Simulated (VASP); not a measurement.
# Cs (P6_3/mmc) in VASP: a series of runs

Runs on Cs. Level: RPBE. Tasks: single point.

Everything below comes from runs of VASP 6.6.1. Logs are shortened: lines on timing, memory, paths and dates and some standing lists are left out, and cuts for length are marked.

### Step 1. The cell of the first run

The structure is hexagonal, space group P6_3/mmc (No. 194). The conventional cell has a = 5.459 Å, b = 5.459 Å, c = 17.917 Å, α = 90.00°, β = 90.00°, γ = 120.00°.

This isn't the form of Cs at room conditions, which is bcc.

### Step 2. Single point, RPBE (115.61 Å³/atom)

INCAR reads:

```
PREC     = Accurate       # precision mode
ENCUT    = 520            # plane-wave cutoff, eV
EDIFF    = 1E-6           # SCF threshold, eV
ISMEAR   = -1             # smearing method
SIGMA    = 0.1            # smearing width, eV
LREAL    = False          # projectors in reciprocal space
LASPH    = True           # aspherical terms in the spheres
NELM     = 60             # most SCF steps
ALGO     = Normal         # electronic algorithm
ISIF     = 2              # what is computed and relaxed
LWAVE    = False          # write WAVECAR
LCHARG   = False          # write CHGCAR
GGA      = RP             # functional
NBANDS   = 26             # bands
```

KPOINTS reads:

```
regular mesh
0
Gamma
  7 7 2
```

POSCAR reads:

```
Cs
1.0
    5.4591756337      0.0000000000      0.0000000000
   -2.7295878168      4.7277847825      0.0000000000
    0.0000000000      0.0000000000     17.9173146905
Cs
4
Direct
    1.0000000000      0.0000000000      1.0000000000
    1.0000000000      0.0000000000      0.5000000000
    0.3333333333      0.6666666667      0.2500000000
    0.6666666667      0.3333333333      0.7500000000
```

Potentials or basis: VASP PAW PBE potentials, release 64 (Cs_sv).

Command:

```console
$ cat potpaw_PBE.64/Cs_sv/POTCAR > POTCAR
$ mpirun -np 1 vasp_std > vasp.out
```

OUTCAR:

```text
PREC = Accurate
   ENCUT = 520
   EDIFF = 1E-6
   ISMEAR = -1
   LREAL = False
   LASPH = True
   NELM = 60
   ISIF = 2
   GGA = RP

 ion  position               nearest neighbor table
   1  0.000  0.000  0.000-
   2  0.000  0.000  0.500-
   3  0.333  0.667  0.250-
   4  0.667  0.333  0.750-

  LATTYP: Found a hexagonal cell.
 ALAT       =     5.4591756337
 C/A-ratio  =     3.2820550011

  Lattice vectors:

 A1 = (   5.4591756337,   0.0000000000,   0.0000000000)
 A2 = (  -2.7295878168,   4.7277847825,   0.0000000000)
 A3 = (   0.0000000000,   0.0000000000,  17.9173146905)

Analysis of symmetry for initial positions (statically):
=====================================================================
 Subroutine PRICEL returns:
 Original cell was already a primitive cell.

 Routine SETGRP: Setting up the symmetry group for a
 hexagonal supercell.

 Subroutine GETGRP returns: Found 24 space group operations
 (whereof 12 operations were pure point group operations)
 out of a pool of 24 trial point group operations.

The static configuration has the point symmetry D_3d.
 The point group associated with its full space group is D_6h.

Analysis of symmetry for dynamics (positions and initial velocities):
=====================================================================
 Subroutine PRICEL returns:
 Original cell was already a primitive cell.

 Routine SETGRP: Setting up the symmetry group for a
 hexagonal supercell.

 Subroutine GETGRP returns: Found 24 space group operations
 (whereof 12 operations were pure point group operations)
 out of a pool of 24 trial point group operations.

The dynamic configuration has the point symmetry D_3d.
 The point group associated with its full space group is D_6h.

 Subroutine INISYM returns: Found 24 space group operations
 (whereof 12 operations are pure point group operations),
 and found     1 'primitive' translations

----------------------------------------------------------------------------------------

                                     Primitive cell

  volume of cell :     462.4424

[... 76 lines left out ...]
   ICHARG =      2    charge: 1-file 2-atom 10-const
   ISPIN  =      1    spin polarized calculation?
   LNONCOLLINEAR =      F non collinear calculations
   LSORBIT =      F    spin-orbit coupling
   LASPH  =      T    aspherical Exc in radial PAW
   ENCUT  =  520.0 eV  38.22 Ry    6.18 a.u.  10.15 10.15 33.31*2*pi/ulx,y,z
   NELM   =     60;   NELMIN=  2; NELMDL= -5     # of ELM steps
   EDIFF  = 0.1E-05   stopping-criterion for ELM
   LREAL  =      F    real-space projection
   EDIFFG = 0.1E-04   stopping-criterion for IOM
   NSW    =      0    number of steps for IOM
   IBRION =     -1    ionic relax: 0-MD 1-quasi-New 2-CG
   NFREE  =      0    steps in history (QN), initial steepest desc. (CG)
   ISIF   =      2    stress and relaxation
   ISYM   =      2    0-nonsym 1-usesym 2-fastsym
   POTIM  = 0.5000    time-step for ionic-motion
   TEBEG  =    0.0;   TEEND  =   0.0 temperature during run
   PSTRESS=    0.0 pullay stress
   NELECT =      36.0000    total number of electrons
   NUPDOWN=      -1.0000    fix difference up-down
   EMIN   =  10.00;   EMAX   =-10.00  energy-range for DOS
   EFERMI =   0.00;   METHOD = LEGACY
   ISMEAR =    -1;   SIGMA  =   0.10  broadening in eV -4-tet -1-fermi 0-gaus
   EFERMI_NEDOS =   21; number of points for ismear=-14 and -15
   IALGO  =     38    algorithm
   IMIX   =      4    mixing-type and parameters
     AMIX     =   0.40;   BMIX     =  1.00
     AMIX_MAG =   1.60;   BMIX_MAG =  1.00
  volume/ion in A,a.u.               =     115.61       780.18
  Fermi-wavevector in a.u.,A,eV,Ry     =   0.699020  1.320957  6.648206  0.488629
  Thomas-Fermi vector in A             =   1.782784
   LORBIT       =      0    0 simple, 1 ext, 2 COOP (PROOUT), +10 PAW based schemes
   GGA     = RP    functional components
   LHFCALC =     F    Hartree Fock is set to
   AEXX    =    0.0000 exact exchange contribution
   IVDW    =     0    specifies the selected vdW correction
   LEPSILON=     F    determine dielectric tensor
   LRPA    =     F    only Hartree local field effects (RPA)
 non-spin polarized calculation
  energy-cutoff  :      520.00
  volume of cell :      462.44
 maximum number of plane-waves:     12493
 NGX is ok and might be reduce to    42

 number of electron      36.0000003 magnetization

 Free energy of the ion-electron system (eV)
  ---------------------------------------------------
  ext. energy  EPLUGINS =         0.00000000
  ---------------------------------------------------
  free energy    TOTEN  =        -2.98833551 eV

  energy without entropy =       -2.83128259  energy(sigma->0) =       -2.90980905

 E-fermi :   0.5816     XC(G=0):  -5.2522

 val. band max:        0.5814175043   @ k =   0.1429   0.1429   0.5000
 cond. band min:       0.6418963780   @ k =   0.4286  -0.0000   0.0000
 fundamental gap:      0.0604788738
 Fermi energy:         0.5815540287

 k-point     1 :       0.0000    0.0000    0.0000
  band No.  band energies     occupation
      1     -23.3347      2.00000
      2     -23.3322      2.00000
      3     -23.3316      2.00000
      4     -23.3290      2.00000
      5     -10.2247      2.00000
      6     -10.1625      2.00000
[... 453 lines left out ...]
     25       1.9758      0.00000
     26       1.9762      0.00000

------------------------ aborting loop because EDIFF is reached ----------------------------------------

  FORCE on cell =-STRESS in cart. coord.  units (eV):
  Direction    XX          YY          ZZ          XY          YZ          ZX
  --------------------------------------------------------------------------------------
  -------------------------------------------------------------------------------------
  Total        0.7631796      0.7631796      0.7730397      0.0000000      0.0000000     -0.0000000
  in kB        2.6441108      2.6441108      2.6782722      0.0000000      0.0000000     -0.0000000
  external PRESSURE =       2.6554979 kB  Pullay stress =       0.0000000 kB

 VOLUME and BASIS-vectors are now :
 -----------------------------------------------------------------------------
  energy-cutoff  :      520.00
  volume of cell :      462.44
      direct lattice vectors                 reciprocal lattice vectors
     5.459175634  0.000000000  0.000000000     0.183177840  0.105757775  0.000000000
    -2.729587817  4.727784782  0.000000000     0.000000000  0.211515550  0.000000000
     0.000000000  0.000000000 17.917314690     0.000000000  0.000000000  0.055811935

 POSITION                                       TOTAL-FORCE (eV/Angst)
 -----------------------------------------------------------------------------------
      0.00000      0.00000      0.00000        -0.000000      0.000000     -0.000000
      0.00000      0.00000      8.95866        -0.000000      0.000000     -0.000000
     -0.00000      3.15186      4.47933         0.000000     -0.000000      0.000000
      2.72959      1.57593     13.43799        -0.000000      0.000000      0.000000
 -----------------------------------------------------------------------------------
    total drift:                               -0.000000      0.000000     -0.000000

  FREE ENERGIE OF THE ION-ELECTRON SYSTEM (eV)
  ---------------------------------------------------
  free  energy   TOTEN  =        -2.9883355115 eV

  energy  without entropy=       -2.8312825866  energy(sigma->0) =       -2.90980905
```

stdout:

```text
POSCAR found type information on POSCAR Cs
 POSCAR found :  1 types and       4 ions
 scaLAPACK will be used
 -----------------------------------------------------------------------------
|                                                                             |
|                                                                             |
|     You enforced a specific xc type in the INCAR file but a different       |
|     I HOPE YOU KNOW WHAT YOU ARE DOING!                                     |
|                                                                             |
 -----------------------------------------------------------------------------

 LDA part: xc-table for (Slater+PW92), standard interpolation
 POSCAR, INCAR and KPOINTS ok, starting setup
 FFT: planning ... GRIDC
 FFT: planning ... GRID_SOFT
 FFT: planning ... GRID
 WAVECAR not read
 entering main loop
```

Wall time 3.4 min (1 thread of AMD EPYC 7R43 (Zen 3), shared host); peak memory 0.56 GiB.

Results:

```
Free energy            : -2.9883 eV
Pressure               : 0.3 GPa
Band gap on the k mesh : zero (bands 18 and 19 overlap by 1.54 eV)
```

Caveat: the PAW data sets were made with another functional, which shifts forces and pressure a little; spin-orbit coupling is left out, which moves the levels of the heavy elements.

### Step 3. Single point, RPBE (120.87 Å³/atom)

This run uses another cell than the first one, of 120.87 Å³/atom.

INCAR reads:

```
  PREC = Accurate
  ENCUT = 520
  EDIFF = 1E-6
  ISMEAR = -1
  SIGMA = 0.1
  LREAL = False
  LASPH = True
  NELM = 80
  ALGO = Normal
  ISIF = 2
  LWAVE = False
  LCHARG = False
  GGA = RP
  NBANDS = 26
```

KPOINTS is that of step 2.

POSCAR reads:

```
Cs
1.0
    5.5406678814      0.0000000000      0.0000000000
   -2.7703339407      4.7983591392      0.0000000000
    0.0000000000      0.0000000000     18.1847767297
Cs
4
Direct
    1.0000000000      0.0000000000      1.0000000000
    1.0000000000      0.0000000000      0.5000000000
    0.3333333333      0.6666666667      0.2500000000
    0.6666666667      0.3333333333      0.7500000000
```

Potentials or basis: VASP PAW PBE potentials, release 64 (Cs_sv).

Command:

```console
$ cat potpaw_PBE.64/Cs_sv/POTCAR > POTCAR
$ mpirun -np 1 vasp_std > vasp.out
```

Wall time 3.3 min (1 thread of AMD EPYC 7R43 (Zen 3), shared host); peak memory 0.57 GiB.

It converged, with:

```
Free energy            : -3.0172 eV
Pressure               : 0.2 GPa
Band gap on the k mesh : zero (bands 18 and 19 overlap by 1.52 eV)
```

Levels at points of the mesh, in eV from the Fermi level:
| k point | band 16 | band 17 | band 18 | band 19 | band 20 | band 21 |
| --- | --- | --- | --- | --- | --- | --- |
| (0.00, 0.00, 0.00) | -10.71 | -1.62 | -1.04 | -1.04 | 0.00 | 0.67 |
| (0.00, 0.00, 0.50) | -10.71 | -1.47 | -1.47 | -0.44 | -0.44 | 1.05 |

Caveat: the PAW data sets were made with another functional, which shifts forces and pressure a little; spin-orbit coupling is left out, which moves the levels of the heavy elements.

### Step 4. Single point, RPBE (126.12 Å³/atom)

This run uses another cell than the first one, of 126.12 Å³/atom.

INCAR reads:

```
ALGO = Normal
EDIFF = 1E-7
ENCUT = 520
GGA = RP
ISIF = 2
ISMEAR = -1
LASPH = T
LCHARG = F
LREAL = F
LWAVE = F
NBANDS = 26
NELM = 80
PREC = Accurate
SIGMA = 0.1
```

KPOINTS reads:

```
k-points
0
Gamma
  7 7 2
```

POSCAR reads:

```
Cs
1.0
    5.6198309751      0.0000000000      0.0000000000
   -2.8099154875      4.8669163894      0.0000000000
    0.0000000000      0.0000000000     18.4445943572
Cs
4
Direct
    1.0000000000      0.0000000000      1.0000000000
    1.0000000000      0.0000000000      0.5000000000
    0.3333333333      0.6666666667      0.2500000000
    0.6666666667      0.3333333333      0.7500000000
```

Command:

```console
$ cat potpaw_PBE.64/Cs_sv/POTCAR > POTCAR
$ mpirun -np 1 vasp_std > vasp.out
```

Wall time 3 min (1 thread of AMD EPYC 7R43 (Zen 3), shared host); peak memory 0.56 GiB.

The run converged. Its results:

```
Free energy            : -3.0336 eV
Pressure               : 0.1 GPa
Band gap on the k mesh : zero (bands 18 and 19 overlap by 1.49 eV)
```

Levels at points of the mesh, in eV from the Fermi level:
```tsv
k point	band 15	band 16	band 17	band 18	band 19	band 20	band 21	band 22
(0.00, 0.00, 0.00)	-10.74	-10.74	-1.58	-1.02	-1.02	0.01	0.64	1.59
(0.00, 0.00, 0.50)	-10.74	-10.74	-1.43	-1.43	-0.43	-0.43	1.04	1.04
```

Caveat: the PAW data sets were made with another functional, which shifts forces and pressure a little; spin-orbit coupling is left out, which moves the levels of the heavy elements.

### Step 5. Summary

```csv
cell,gap on the mesh (eV),pressure (GPa)
"a = 5.459, b = 5.459, c = 17.917 Å, angles 90.0, 90.0, 120.0°, 4 atoms",none,0.3
"a = 5.541, b = 5.541, c = 18.185 Å, angles 90.0, 90.0, 120.0°, 4 atoms",none,0.2
"a = 5.620, b = 5.620, c = 18.445 Å, angles 90.0, 90.0, 120.0°, 4 atoms",none,0.1
```

Alike in all rows: task single point; level RPBE; potentials or basis VASP PAW PBE potentials, release 64 (Cs_sv); no spin polarisation; k mesh 7 × 7 × 2; cutoff (eV) 520; smearing fermi-dirac 0.1 eV.

Caveats: the PAW data sets were made with another functional, which shifts forces and pressure a little; spin-orbit coupling is left out, which moves the levels of the heavy elements.

Absolute energies hang on the potentials; compare differences alone.

The gap in the log of VASP goes by the Fermi energy; the results here count the filled bands.